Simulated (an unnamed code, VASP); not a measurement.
P in VASP and in the unnamed code

The input INCAR:

```
PREC = Accurate ; ENCUT = 520
EDIFF = 1E-6 ; ISMEAR = -1
SIGMA = 0.1 ; LREAL = F
LASPH = T ; NELM = 60
ALGO = Normal ; ISIF = 2
LWAVE = F ; LCHARG = F
GGA = RE ; NBANDS = 12
```

File KPOINTS:

```
regular mesh
0
Gamma
  14 14 11
```

POSCAR

```
P
1.0
   -4.8244224966      5.2031725120      1.3547534754
    5.2031725120     -4.8244224966      1.3547534754
    2.3556381181      2.3556381181     -0.6610721285
P
2
Direct
    0.9305374152      0.0694625848      1.0000000000
    0.8194625848      0.1805374152      0.5000000000
```

Input for the unnamed code:

```yaml
crystal:
  lattice:
    - [-4.8244224966, 5.203172512, 1.3547534754]
    - [5.203172512, -4.8244224966, 1.3547534754]
    - [2.3556381181, 2.3556381181, -0.6610721285]
  atoms:
    - { symbol: P, position: [0.9305374152, 0.0694625848, 1.0] }
    - { symbol: P, position: [0.8194625848, 0.1805374152, 0.5] }
hamiltonian:
  xc: revpbe
  pseudopotentials:
    kind: paw
    paw:
      P: "pseudopotentials/P.paw"
basis:
  ecutwfc: 420
  fft_grid_basis: typed
kpoints:
  mp_grid: { grid: [14, 14, 11], shift: [0, 0, 0] }
magnetization:
  spin_polarized: false
scf:
  occupations: { method: fermi_dirac, width: 0.1 }
  lower_state_search: "off"
output:
  stress: true
```

Alike in both runs: task single point; functional revPBE; k mesh 14 × 14 × 11; occupations fermi-dirac, width 0.1 eV; no spin polarisation.

|  | VASP | unnamed code |
| --- | --- | --- |
| version | VASP 6.6.1 | unnamed code |
| potentials or method | VASP PAW PBE potentials, release 64 (P) | plane waves (420 eV) with PAW, scalar-relativistic |
| plane-wave cutoff (eV) | 520 | 420 |
| valence electrons in the cell | 10 | 10 |

The unnamed code gave:

- pressure (GPa): -4.4
- traceless stress, the component that is largest in VASP (GPa): -0.98

Question: Estimate VASP's values.

Answer: Pressure (GPa): -4.6; traceless stress, the component that is largest in VASP (GPa): -0.97.

VASP's potentials were made for PBE, not for revPBE. The functional is the same, so the differences come from potentials, cutoffs and numerics.

How long it took:

- unnamed code: 10 s of wall time on 2 threads of an Arm Neoverse V1.

Each time is that of a single run on a host shared with other jobs, which can slow it. A time includes anything else that the run computed. The unnamed code was a development build. These times show the scale of the cost.
